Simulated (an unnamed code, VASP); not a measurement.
**KBr: VASP beside the unnamed code**

Contents of POSCAR:

```
KBr
1.0
    4.5592982998      0.0000000000      0.0000000000
   -2.2796491499      3.9484681511      0.0000000000
    0.0000000000      0.0000000000      8.0200647660
K Br
2 2
Direct
    0.0000000000      0.0000000000      0.0000000000
    0.0000000000      0.0000000000      0.5000000000
    0.3333333333      0.6666666667      0.2500000000
    0.6666666667      0.3333333333      0.7500000000
```

File INCAR.step1:

```
ALGO = Normal
EDIFF = 1E-5
ENCUT = 400
GGA = PE
GGA_COMPAT = F
ISIF = 2
ISMEAR = 0
LASPH = T
LCHARG = F
LREAL = F
LWAVE = T
NBANDS = 24
NELM = 120
PREC = Accurate
SIGMA = 0.01
```

The input INCAR.step2:

```
AEXX = 0.35
ALGO = Normal
EDIFF = 1E-6
ENCUT = 400
GGA = PE
GGA_COMPAT = F
HFSCREEN = 0.3
ISIF = 2
ISMEAR = 0
ISTART = 1
LASPH = T
LCHARG = F
LHFCALC = T
LREAL = F
LWAVE = F
NBANDS = 24
NELM = 120
PREC = Accurate
PRECFOCK = Normal
SIGMA = 0.01
```

Contents of KPOINTS:

```
k-points
0
Gamma
  6 6 2
```

Input for the unnamed code:

```yaml
crystal:
  lattice:
    - [4.5592982998, 0.0, 0.0]
    - [-2.2796491499, 3.9484681511, 0.0]
    - [0.0, 0.0, 8.020064766]
  atoms:
    - { symbol: K, position: [0.0, 0.0, 0.0] }
    - { symbol: K, position: [0.0, 0.0, 0.5] }
    - { symbol: Br, position: [0.3333333333, 0.6666666667, 0.25] }
    - { symbol: Br, position: [0.6666666667, 0.3333333333, 0.75] }
kpoints:
  mp_grid: { grid: [6, 6, 2] }
hamiltonian:
  xc: { exchange: pbe, correlation: pbe, exx: { coeff: 0.35, omega: 0.3 } }
scf:
  occupations: { method: fixed }
  n_extra_bands: 5
output:
  forces: true
  stress: true
  eigenvalues: true
```

Alike in both runs: task single point; functional PBE-based screened hybrid with a share of 0.35 of exact exchange and HFSCREEN = 0.3; k mesh 6 × 6 × 2; no spin polarisation.

|  | VASP | unnamed code |
| --- | --- | --- |
| version | VASP 6.6.1 | unnamed code |
| potentials or method | VASP PAW PBE potentials, release 64 (K_sv, Br) | plane waves |
| plane-wave cutoff (eV) | 400 | 420 |
| occupations | gaussian, width 0.01 eV | fixed |
| valence electrons in the cell | 32 | 32 |

|  | VASP | unnamed code | unnamed code less VASP |
| --- | --- | --- | --- |
| gap on the k mesh at the Fermi level (eV) | 5.67 | 5.67 | +0.004 |
| pressure (GPa) | 0.3 | 0.3 | -0.01 |

VASP's potentials were made for PBE, not for PBE-based screened hybrid. The unnamed code's warnings: stress exchange threshold loose, stress scf threshold loose.

Time and hardware:

|  | VASP | unnamed code |
| --- | --- | --- |
| wall time | not given | 21 s |
| run on | 1 core | 4 threads |
| processor | Intel Xeon Platinum 8259CL (Skylake/Cascade Lake) | Arm Neoverse V2 |
| launch command | `mpirun -np 1 vasp_std > vasp.out` | `dft run input.yaml --threads 4 --pin off --max-ram 3686MiB --backend cpu --events-out ev --progress --plain --runs-dir out` |

Each time is that of a single run on a shared host, so it is rough. A run may also have computed things that aren't shown. The unnamed code was a development build.
